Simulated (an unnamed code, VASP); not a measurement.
## Ti4Bi2Te: VASP beside the unnamed code

```xyz
7
Lattice="3.9363 0.0000 0.0000 0.0000 3.9363 0.0000 0.0000 0.0000 10.1028" Properties=species:S:1:pos:R:3 pbc="T T T"
Ti    1.9682    1.9682    0.0000
Ti    0.0000    0.0000    0.0000
Ti    1.9682    0.0000    2.9691
Ti    0.0000    1.9682    7.1337
Bi    1.9682    0.0000    7.9551
Bi    0.0000    1.9682    2.1477
Te    1.9682    1.9682    5.0514
```

Change from the starting cell: species swapped into the Pr2CdSb4 type (P-4m2, No. 115).

Alike in both runs: functional PBE; k mesh 4 × 4 × 2; occupations gaussian, width 0.2 eV; no spin polarisation.

The unnamed code relaxed the structure, and its values are those at the end. VASP's run is a single point on that final structure, the one shown.

```csv
,VASP,unnamed code
version,VASP 6.6.1,unnamed code
potentials or method,"VASP PAW PBE potentials, release 64 (Ti_sv, Bi_d, Te)","scalar-relativistic, plane waves, PAW"
plane-wave cutoff (eV),550,420
valence electrons in the cell,84,94
```

|  | VASP | unnamed code | unnamed code less VASP |
| --- | --- | --- | --- |
| gap on the k mesh at the Fermi level (eV) | none | none | - |
| pressure (GPa) | 0.3 | 0.3 | +0.02 |
| rms of the force components (eV/Å) | 0.023 | 0.022 | -0.0010 |

A gap of «none» marks a metal or a gap that the smearing closes. The functional is the same, so the differences come from potentials, cutoffs and numerics. VASP's potentials hold 84 valence electrons a cell and the unnamed code's 94, so a difference there can come from the potentials and not from the codes.

The k mesh is coarse, so the values compare programs but aren't converged. Spin-orbit coupling is off throughout.

How long it took:

|  | VASP | unnamed code |
| --- | --- | --- |
| wall time | not given | 126 s |
| run on | 4 cores (one MPI rank each) | 1 thread |
| processor | Intel Xeon Platinum 8175M (Skylake/Cascade Lake) | Intel Xeon at 2.5 GHz (Skylake/Cascade Lake) |
| launch command | `mpirun -np 4 vasp_std > vasp.out` | `dft run input.yaml --threads 1 --pin off --max-ram 2560MiB --backend cpu --events-out ev --progress --plain --runs-dir out` |

Each time is that of a single run on a shared host, so it is rough. The unnamed code's time covers its whole relaxation, of 5 steps. The unnamed code was a development build. These times show the scale of the cost.
